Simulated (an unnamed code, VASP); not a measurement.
**HC6: VASP beside the unnamed code**

Contents of INCAR:

```
PREC = Accurate
ENCUT = 520
EDIFF = 1E-6
ISMEAR = 0
SIGMA = 0.1
LREAL = F
LASPH = T
NELM = 80
ALGO = Normal
ISIF = 2
LWAVE = F
LCHARG = T
LDIPOL = T
IDIPOL = 3
DIPOL = 0.5 0.5 0.307
GGA = CA
LELF = T
LVHAR = T
LVACPOTAV = T
NBANDS = 38
```

KPOINTS

```
Automatic mesh
0
Gamma
  6 3 1
```

POSCAR

```
HC6
1.0
    4.8895256614      0.0000000000      0.0000000000
   -1.2223814153      8.7849592876      0.0000000000
    0.0000000000      0.0000000000     22.7474729025
C H
12 2
Direct
    0.0193612757      0.0774451030      0.1758437088
    0.5193612758      0.0774451030      0.1758437088
    0.2742015947      0.0968063788      0.2059542860
    0.7742015947      0.0968063788      0.2059542860
    0.2838822326      0.1355289303      0.2661754406
    0.7838822326      0.1355289303      0.2661754406
    0.0386279421      0.1545151615      0.2955067254
    0.5386279421      0.1545151615      0.2955067254
    0.0488684834      0.1954807970      0.3583587359
    0.5488684834      0.1954807970      0.3583587359
    0.3031723044      0.2126952264      0.3845470194
    0.8031723044      0.2126952264      0.3845470194
    0.0488684834      0.0912483108      0.4605994234
    0.0488684834      0.2997132832      0.4605994234
```

Input for the unnamed code:

```yaml
crystal:
  lattice:
    - [4.8895256614, 0.0, 0.0]
    - [-1.2223814153, 8.7849592876, 0.0]
    - [0.0, 0.0, 22.7474729025]
  atoms:
    - { symbol: C, position: [0.0193612757, 0.077445103, 0.1758437088] }
    - { symbol: C, position: [0.5193612758, 0.077445103, 0.1758437088] }
    - { symbol: C, position: [0.2742015947, 0.0968063788, 0.205954286] }
    - { symbol: C, position: [0.7742015947, 0.0968063788, 0.205954286] }
    - { symbol: C, position: [0.2838822326, 0.1355289303, 0.2661754406] }
    - { symbol: C, position: [0.7838822326, 0.1355289303, 0.2661754406] }
    - { symbol: C, position: [0.0386279421, 0.1545151615, 0.2955067254] }
    - { symbol: C, position: [0.5386279421, 0.1545151615, 0.2955067254] }
    - { symbol: C, position: [0.0488684834, 0.195480797, 0.3583587359] }
    - { symbol: C, position: [0.5488684834, 0.195480797, 0.3583587359] }
    - { symbol: C, position: [0.3031723044, 0.2126952264, 0.3845470194] }
    - { symbol: C, position: [0.8031723044, 0.2126952264, 0.3845470194] }
    - { symbol: H, position: [0.0488684834, 0.0912483108, 0.4605994234] }
    - { symbol: H, position: [0.0488684834, 0.2997132832, 0.4605994234] }
basis:
  ecutwfc: 420
kpoints:
  mp_grid: { grid: [6, 3, 1] }
hamiltonian:
  xc: lda
scf:
  occupations: { method: gaussian, width: 0.1 }
output:
  forces: true
  eigenvalues: true
efield:
  axis: 3
  dipole_correction: true
  ramp_width: 0.04
```

Alike in both runs: task single point; functional LDA; k mesh 6 × 3 × 1; occupations gaussian, width 0.1 eV; no spin polarisation.

|  | VASP | unnamed code |
| --- | --- | --- |
| version | VASP 6.6.1 | unnamed code |
| potentials or method | VASP PAW LDA potentials, release 64 (C, H) | scalar-relativistic, plane waves, PAW |
| plane-wave cutoff (eV) | 520 | 420 |
| valence electrons in the cell | 50 | 50 |

```csv
,VASP,unnamed code,unnamed code less VASP
gap on the k mesh at the Fermi level (eV),0.04,0.04,0.000
least direct gap on the mesh (eV),0.04,0.04,0.000
rms of the force components (eV/Å),1.112,1.116,+0.0043
```

LDA's correlation is that of Perdew and Zunger in VASP and of Perdew and Wang (1992) in the unnamed code. Atom by atom the forces differ by 0.022 eV/Å (rms over components).

Cost of the runs:

|  | VASP | unnamed code |
| --- | --- | --- |
| wall time | not given | 34 s |
| run on | 1 core | 1 thread |
| processor | Intel Xeon 8259CL | Arm Neoverse V2 |
| launch command | `mpirun -np 1 vasp_std > vasp.out` | `dft run input.yaml --threads 1 --pin off --max-ram 3072MiB --backend cpu --events-out ev --progress --plain --runs-dir out` |

Each run was timed once on a shared host, so it is rough. A run may also have computed things that aren't shown. The unnamed code was a development build.
